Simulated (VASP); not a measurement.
Wanted: the native input for a VASP 6.6.1 run.

* Task: relaxation of cell and atoms
* Functional: PBEsol
* Dispersion: D3(BJ)
* Potentials or basis: VASP PAW PBE potentials, release 64 (Na_pv, Cl)
* Cutoff: 500 eV
* k mesh: 8 × 8 × 8
* Occupations: gaussian, width 0.02 eV
* Spin: no spin polarisation
* Target pressure: 30 GPa
* Dipole correction: no
* Further INCAR settings: ALGO = Normal; EDIFF = 1e-07; IBRION = 2; EDIFFG = -0.002; NSW = 100; ISIF = 3

The structure of NaCl lies in POSCAR:

```
NaCl
1.0
    0.0000000000      2.4106486504      2.4106486504
    2.4106486504      0.0000000000      2.4106486504
    2.4106486504      2.4106486504      0.0000000000
Na Cl
1 1
Direct
    0.0000000000      0.0000000000      0.0000000000
    0.5000000000      0.5000000000      0.5000000000
```

One way to write it, as run:

INCAR

```
PREC = Accurate
ENCUT = 500
EDIFF = 1E-7
ISMEAR = 0
SIGMA = 0.02
LREAL = F
LASPH = T
NELM = 120
ALGO = Normal
ISIF = 3
LWAVE = F
LCHARG = F
GGA = PS
IVDW = 12
IBRION = 2
NSW = 100
EDIFFG = -0.002
PSTRESS = 300.0
GGA_COMPAT = F
NELMIN = 4
```

KPOINTS

```
Automatic mesh
0
Gamma
  8 8 8
```

Potentials or basis: VASP PAW PBE potentials, release 64 (Na_pv, Cl).

Command:

```console
$ cat potpaw_PBE.64/Na_pv/POTCAR potpaw_PBE.64/Cl/POTCAR > POTCAR
$ mpirun -np 1 vasp_std > vasp.out
```

Results of the run:

```
Relaxed volume                                             : 14.05 Å³/atom
Relaxed cell                                               : a = 3.413 Å, b = 3.413 Å, c = 3.413 Å, α = 60.00°, β = 60.00°, γ = 60.00°
Space group after relaxing (to 0.1 Å)                      : Fm-3m (No. 225)
Energy change on relaxing (the run minimises the enthalpy) : -8.2 meV/atom
Ionic steps                                                : 3
Pressure after relaxing                                    : 30.0 GPa
Band gap on the k mesh                                     : 6.84 eV (least direct gap 7.42 eV)
Dispersion energy per atom                                 : -0.310 eV
```

Caveat: the cell is relaxed towards a set pressure, so the run minimises the enthalpy, not the energy; the PAW data sets were made with another functional, which shifts forces and pressure a little.

Run time: 22 s on 1 thread of Intel Xeon 8481C, on a shared host, peak memory 0.16 GiB.
